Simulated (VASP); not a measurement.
# NdAgO4 (Cmmm) in VASP: notebook, part 3 of 3

VASP 6.6.1. The steps go on from the part before.

**6. Single point, PBE, collinear spin**

This run uses another cell than the first one, of 14.34 Å³/atom.

Input file INCAR:

```
ALGO = Normal ; EDIFF = 1E-6
ENCUT = 600 ; GGA = PE
GGA_COMPAT = False ; ISIF = 2
ISMEAR = 0 ; ISPIN = 2
LASPH = True ; LCHARG = False
LMAXMIX = 6 ; LORBIT = 11
LREAL = False ; LWAVE = False
MAGMOM = 0 1 0 0 0 0 ; NBANDS = 36
NELM = 200 ; PREC = Accurate
SIGMA = 0.1
```

Input file KPOINTS:

```
k-points
0
Gamma
  4 4 4
```

Input file POSCAR:

```
NdAgO4
1.0
    2.4666634600     -4.3239633100      0.0000000000
    2.4666634600      4.3239633100      0.0000000000
    0.0000000000      0.0000000000      4.0342599400
Nd Ag O
1 1 4
Direct
    0.0000000000      0.0000000000      0.0000000000
    0.5000000000      0.5000000000      0.5000000000
    0.6692000000      0.3308000000      0.0000000000
    0.3308000000      0.6692000000      0.0000000000
    0.5000000000      0.0000000000      0.5000000000
    0.0000000000      0.5000000000      0.5000000000
```

Potentials or basis: VASP PAW PBE potentials, release 64 (Nd_3, Ag, O), 4f in core.

Command:

```
$ cat potpaw_PBE.64/Nd_3/POTCAR potpaw_PBE.64/Ag/POTCAR potpaw_PBE.64/O/POTCAR > POTCAR
$ mpirun -np 1 vasp_std > vasp.out
```

OUTCAR:

```text
EDIFF = 1E-6
   ENCUT = 600
   GGA = PE
   ISIF = 2
   ISMEAR = 0
   ISPIN = 2
   LASPH = True
   LORBIT = 11
   LREAL = False
   NELM = 200
   PREC = Accurate

 ion  position               nearest neighbor table
   1  0.000  0.000  0.000-   3 2.86   4 2.86   3 2.87   4 2.87   3 2.87   4 2.87   2 3.19   2 3.19
                             2 3.19   2 3.19
   2  0.500  0.500  0.500-   5 2.49   6 2.49   5 2.49   6 2.49   3 2.49   4 2.49   3 2.49   4 2.49
                             1 3.19   1 3.19   1 3.19   1 3.19
   3  0.669  0.331  0.000-   2 2.49   2 2.49   1 2.86   1 2.87   1 2.87
   4  0.331  0.669  0.000-   2 2.49   2 2.49   1 2.86   1 2.87   1 2.87
   5  0.500  0.000  0.500-   2 2.49   2 2.49
   6  0.000  0.500  0.500-   2 2.49   2 2.49

  LATTYP: Found a base centered orthorhombic cell.
 ALAT       =     4.9333269200
 B/A-ratio  =     1.7529603775
 C/A-ratio  =     0.8177564563

  Lattice vectors:

 A1 = (   2.4666634600,  -4.3239633100,   0.0000000000)
 A2 = (   2.4666634600,   4.3239633100,   0.0000000000)
 A3 = (   0.0000000000,   0.0000000000,   4.0342599400)

Analysis of symmetry for initial positions (statically):
=====================================================================
 Subroutine PRICEL returns:
 Original cell was already a primitive cell.

 Routine SETGRP: Setting up the symmetry group for a
 base centered orthorhombic supercell.

 Subroutine GETGRP returns: Found  8 space group operations
 (whereof  8 operations were pure point group operations)
 out of a pool of  8 trial point group operations.

The static configuration has the point symmetry D_2h.

Analysis of symmetry for dynamics (positions and initial velocities):
=====================================================================
 Subroutine PRICEL returns:
 Original cell was already a primitive cell.

 Routine SETGRP: Setting up the symmetry group for a
 base centered orthorhombic supercell.

 Subroutine GETGRP returns: Found  8 space group operations
 (whereof  8 operations were pure point group operations)
 out of a pool of  8 trial point group operations.

The dynamic configuration has the point symmetry D_2h.

Analysis of structural, dynamic, and magnetic symmetry:
=====================================================================
 Subroutine PRICEL returns:
 Original cell was already a primitive cell.

 Routine SETGRP: Setting up the symmetry group for a
 base centered orthorhombic supercell.

 Subroutine GETGRP returns: Found  8 space group operations
 (whereof  8 operations were pure point group operations)
 out of a pool of  8 trial point group operations.

The overall configuration has the point symmetry D_2h.

 Subroutine INISYM returns: Found  8 space group operations
 (whereof  8 operations are pure point group operations),
 and found     1 'primitive' translations

----------------------------------------------------------------------------------------

                                     Primitive cell

  volume of cell :      86.0569

  direct lattice vectors                    reciprocal lattice vectors
     2.466663460 -4.323963310  0.000000000     0.202702966 -0.115634654  0.000000000
     2.466663460  4.323963310  0.000000000     0.202702966  0.115634654  0.000000000
     0.000000000  0.000000000  4.034259940     0.000000000  0.000000000  0.247876938

  length of vectors
[... 95 lines left out ...]
   TEBEG  =    0.0;   TEEND  =   0.0 temperature during run
   PSTRESS=    0.0 pullay stress
   NELECT =      46.0000    total number of electrons
   NUPDOWN=      -1.0000    fix difference up-down
   EMIN   =  10.00;   EMAX   =-10.00  energy-range for DOS
   EFERMI =   0.00;   METHOD = LEGACY
   ISMEAR =     0;   SIGMA  =   0.10  broadening in eV -4-tet -1-fermi 0-gaus
   EFERMI_NEDOS =   21; number of points for ismear=-14 and -15
   IALGO  =     38    algorithm
   IMIX   =      4    mixing-type and parameters
     AMIX     =   0.40;   BMIX     =  1.00
     AMIX_MAG =   1.60;   BMIX_MAG =  1.00
  volume/ion in A,a.u.               =      14.34        96.79
  Fermi-wavevector in a.u.,A,eV,Ry     =   1.328614  2.510717 24.017213  1.765215
  Thomas-Fermi vector in A             =   2.457838
   LORBIT       =     11    0 simple, 1 ext, 2 COOP (PROOUT), +10 PAW based schemes
   GGA     = PE    functional components
   LHFCALC =     F    Hartree Fock is set to
   AEXX    =    0.0000 exact exchange contribution
   IVDW    =     0    specifies the selected vdW correction
   LEPSILON=     F    determine dielectric tensor
   LRPA    =     F    only Hartree local field effects (RPA)
 spin polarized calculation
 Gauss-broadening in eV      SIGMA  =   0.10
  energy-cutoff  :      600.00
  volume of cell :       86.06
 maximum number of plane-waves:      2886
   NGX = 19   NGY = 19   NGZ = 17

 number of electron      46.0000003 magnetization       0.0619338

 number of electron      46.0000003 magnetization      -0.0042125

 Free energy of the ion-electron system (eV)
  ---------------------------------------------------
  ext. energy  EPLUGINS =         0.00000000
  ---------------------------------------------------
  free energy    TOTEN  =       -27.86782755 eV

  energy without entropy =      -27.84277470  energy(sigma->0) =      -27.85530113

 E-fermi :   3.1005     XC(G=0): -10.7831

 val. band max:        3.0887591184   @ k =   0.2500   0.2500   0.5000
 cond. band min:       3.1112354336   @ k =   0.2500   0.2500   0.0000
 fundamental gap:      0.0224763152
 Fermi energy:         3.1005413035

 spin component 1

 k-point     1 :       0.0000    0.0000    0.0000
  band No.  band energies     occupation
      1     -35.2413      1.00000
      2     -16.3357      1.00000
      3     -16.1549      1.00000
      4     -15.9545      1.00000
      5     -14.7252      1.00000
      6     -12.9713      1.00000
[... 787 lines left out ...]
     34      15.1482      0.00000
     35      15.5409      0.00000
 Fermi energy:         3.1005413035

 spin component 2

 k-point     1 :       0.0000    0.0000    0.0000
  band No.  band energies     occupation
      1     -35.2412      1.00000
      2     -16.3357      1.00000
      3     -16.1548      1.00000
      4     -15.9544      1.00000
      5     -14.7260      1.00000
      6     -12.9702      1.00000
[... 787 lines left out ...]
     34      15.1474      0.00000
     35      15.5409      0.00000
 [bands above 35 left out]

------------------------ aborting loop because EDIFF is reached ----------------------------------------

  FORCE on cell =-STRESS in cart. coord.  units (eV):
  Direction    XX          YY          ZZ          XY          YZ          ZX
  --------------------------------------------------------------------------------------
  -------------------------------------------------------------------------------------
  Total       -3.6497766    -20.0185203     -1.1127384      0.0000000      0.0000000      0.0000000
  in kB      -67.9502545   -372.6977588    -20.7165711      0.0000000      0.0000000      0.0000000
  external PRESSURE =    -153.7881948 kB  Pullay stress =       0.0000000 kB

 VOLUME and BASIS-vectors are now :
 -----------------------------------------------------------------------------
  energy-cutoff  :      600.00
  volume of cell :       86.06
      direct lattice vectors                 reciprocal lattice vectors
     2.466663460 -4.323963310  0.000000000     0.202702966 -0.115634654  0.000000000
     2.466663460  4.323963310  0.000000000     0.202702966  0.115634654  0.000000000
     0.000000000  0.000000000  4.034259940     0.000000000  0.000000000  0.247876938

 POSITION                                       TOTAL-FORCE (eV/Angst)
 -----------------------------------------------------------------------------------
      0.00000      0.00000      0.00000         0.000000      0.000000      0.000000
      2.46666      0.00000      2.01713         0.000000      0.000000      0.000000
      2.46666     -1.46323      0.00000         0.000000      0.684446     -0.000000
      2.46666      1.46323      0.00000         0.000000     -0.684446      0.000000
      1.23333     -2.16198      2.01713         0.000000      0.000000      0.000000
      1.23333      2.16198      2.01713        -0.000000      0.000000      0.000000
 -----------------------------------------------------------------------------------
    total drift:                               -0.000000      0.000000      0.000000

  FREE ENERGIE OF THE ION-ELECTRON SYSTEM (eV)
  ---------------------------------------------------
  free  energy   TOTEN  =       -27.8678275545 eV

  energy  without entropy=      -27.8427747041  energy(sigma->0) =      -27.85530113

 total charge

# of ion       s       p       d       tot
------------------------------------------
    1        2.052   5.828   0.515   8.394
    2        0.312   0.232   9.145   9.689
    3        1.604   3.141   0.000   4.746
    4        1.604   3.141   0.000   4.746
    5        1.618   3.067   0.000   4.686
    6        1.618   3.067   0.000   4.686
--------------------------------------------------
tot          8.808  18.478   9.660  36.946

 magnetization (x)

# of ion       s       p       d       tot
------------------------------------------
    1        0.000   0.000   0.000   0.000
    2        0.000  -0.000  -0.000  -0.000
    3       -0.000  -0.002   0.000  -0.002
    4       -0.000  -0.002   0.000  -0.002
    5        0.000   0.001   0.000   0.001
    6        0.000   0.001   0.000   0.001
--------------------------------------------------
tot         -0.000  -0.003  -0.000  -0.003
```

It took 4.3 min on 1 thread of Intel Xeon 6975P-C (Granite Rapids), shared host; peak memory 0.33 GiB.

Results:

* Free energy: -27.8678 eV
* Pressure: -15.4 GPa
* Largest force: 0.684 eV/Å
* Band gap on the k mesh: zero (filled and empty bands overlap)
* Net moment: 0.00 μB per cell
* Valence electrons inside the program's atomic spheres: Nd 8.39; Ag 9.69; O 4.75, 4.69 (each value once)

Forces in eV/Å, atoms in the order of the input:
```
Nd   0.000  0.000  0.000
Ag   0.000  0.000  0.000
O    0.000  0.684  0.000
O    0.000 -0.684  0.000
O    0.000  0.000  0.000
O    0.000  0.000  0.000
```

Stress tensor (GPa, compression positive):
```
 -6.80   0.00   0.00
  0.00 -37.27   0.00
  0.00   0.00  -2.07
```

Caveat: the k points lie up to 0.39 Å⁻¹ apart; the magnetic or orbital state may not be the lowest; the moments typed at the start vanished in this run; spin-orbit coupling is left out, which moves the levels of the heavy elements; the 4f electrons are frozen in the core, so they carry no moment and show no levels.

**7. The runs side by side**

```tsv
task	spin	cell	gap on the mesh (eV)	pressure (GPa)	moment (μB)	largest force (eV/Å)
single point	off	a = 3.999, b = 3.999, c = 5.030 Å, angles 90.0, 90.0, 97.5°, 6 atoms, atomic positions A	none	0.1	-	0.18
single point	off	a = 4.978, b = 4.978, c = 4.034 Å, angles 90.0, 90.0, 120.6°, 6 atoms, atomic positions B	none	-15.4	-	0.68
relaxation of cell and atoms	off	relaxed from a = 4.978, b = 4.978, c = 4.034 Å, angles 90.0, 90.0, 120.6°, 6 atoms, atomic positions B	none	0.0	-	0.02
single point	collinear	a = 3.999, b = 3.999, c = 5.030 Å, angles 90.0, 90.0, 97.5°, 6 atoms, atomic positions A	none	0.1	0.00	0.18
single point	collinear	a = 4.978, b = 4.978, c = 4.034 Å, angles 90.0, 90.0, 120.6°, 6 atoms, atomic positions B	none	-15.4	0.00	0.68
```

Alike in all rows: level PBE; potentials or basis VASP PAW PBE potentials, release 64 (Nd_3, Ag, O), 4f in core; k mesh 4 × 4 × 4; cutoff (eV) 600; smearing gaussian 0.1 eV.

Caveats: all runs use coarse meshes; spin-orbit coupling is left out, which moves the levels of the heavy elements; the 4f electrons are frozen in the core, so they carry no moment and show no levels; the magnetic or orbital state may not be the lowest (at least some runs); the moments typed at the start vanished in this run (at least some runs); a cell axis changed by over 15 % at a fixed basis, so the end point is rough (at least some runs).

Total energies depend on the potentials used, so only differences within one code and one set of settings carry meaning.

The gap in the log of VASP goes by the Fermi energy; the results here count the filled bands.